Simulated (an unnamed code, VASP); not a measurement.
## Bi2Te3 in VASP and in the unnamed code

Contents of INCAR:

```
ALGO = Normal
EDIFF = 1E-6
ENCUT = 520
GGA = PE
ISIF = 2
ISMEAR = -1
LASPH = T
LCHARG = T
LELF = T
LREAL = F
LVHAR = T
LWAVE = F
NBANDS = 32
NELM = 100
PREC = Accurate
SIGMA = 0.05
```

The input KPOINTS:

```
k-points
0
Gamma
  12 12 12
```

The input POSCAR:

```
Bi2Te3
1.0
    2.2085012539      1.2750787934      9.9466700000
   -2.2085012539      1.2750787934      9.9466700000
    0.0000000000     -2.5501575869      9.9466700000
Bi Te
2 3
Direct
    0.8120000000      0.8120000000      0.8120000000
    0.4020000000      0.4020000000      0.4020000000
    0.6110000000      0.6110000000      0.6110000000
    0.2000000000      0.2000000000      0.2000000000
    0.0000000000      0.0000000000      0.0000000000
```

Input for the unnamed code:

```yaml
crystal:
  lattice:
    - [2.2085012539, 1.2750787934, 9.94667]
    - [-2.2085012539, 1.2750787934, 9.94667]
    - [0.0, -2.5501575869, 9.94667]
  atoms:
    - { symbol: Bi, position: [0.812, 0.812, 0.812] }
    - { symbol: Bi, position: [0.402, 0.402, 0.402] }
    - { symbol: Te, position: [0.611, 0.611, 0.611] }
    - { symbol: Te, position: [0.2, 0.2, 0.2] }
    - { symbol: Te, position: [0.0, 0.0, 0.0] }
basis:
  ecutwfc: 420
kpoints:
  mp_grid: { grid: [12, 12, 12] }
hamiltonian:
  xc: pbe
scf:
  occupations: { method: fermi_dirac, width: 0.05 }
output:
  forces: true
  stress: true
  eigenvalues: true
```

Alike in both runs: task single point; functional PBE; k mesh 12 × 12 × 12; occupations fermi-dirac, width 0.05 eV; no spin polarisation.

|  | VASP | unnamed code |
| --- | --- | --- |
| version | VASP 6.6.1 | unnamed code |
| potentials or method | VASP PAW PBE potentials, release 64 (Bi_d, Te) | scalar-relativistic, plane waves, PAW |
| plane-wave cutoff (eV) | 520 | 420 |
| valence electrons in the cell | 48 | 78 |

```csv
,VASP,unnamed code,unnamed code less VASP
gap on the k mesh at the Fermi level (eV),none,none,-
pressure (GPa),1.6,1.7,+0.03
"traceless stress, the component that is largest in VASP (GPa)",-0.47,-0.46,+0.007
rms of the force components (eV/Å),0.500,0.497,-0.0031
```

Atom by atom the forces differ by 0.004 eV/Å (rms over components). A gap of «none» marks a metal or a gap that the smearing closes. VASP's potentials hold 48 valence electrons a cell and the unnamed code's 78, so a difference there can come from the potentials and not from the codes.

Spin-orbit coupling is off throughout.

How long it took:

- unnamed code: 39 s of wall time on 1 thread of an AMD EPYC 9B45 (Zen 5), started by `dft run input.yaml --threads 1 --pin off --max-ram 2560MiB --backend cpu --events-out ev --progress --plain --runs-dir out`.

Each run was timed once on a shared host, so it is rough. A time includes anything else that the run computed. The unnamed code was a development build.
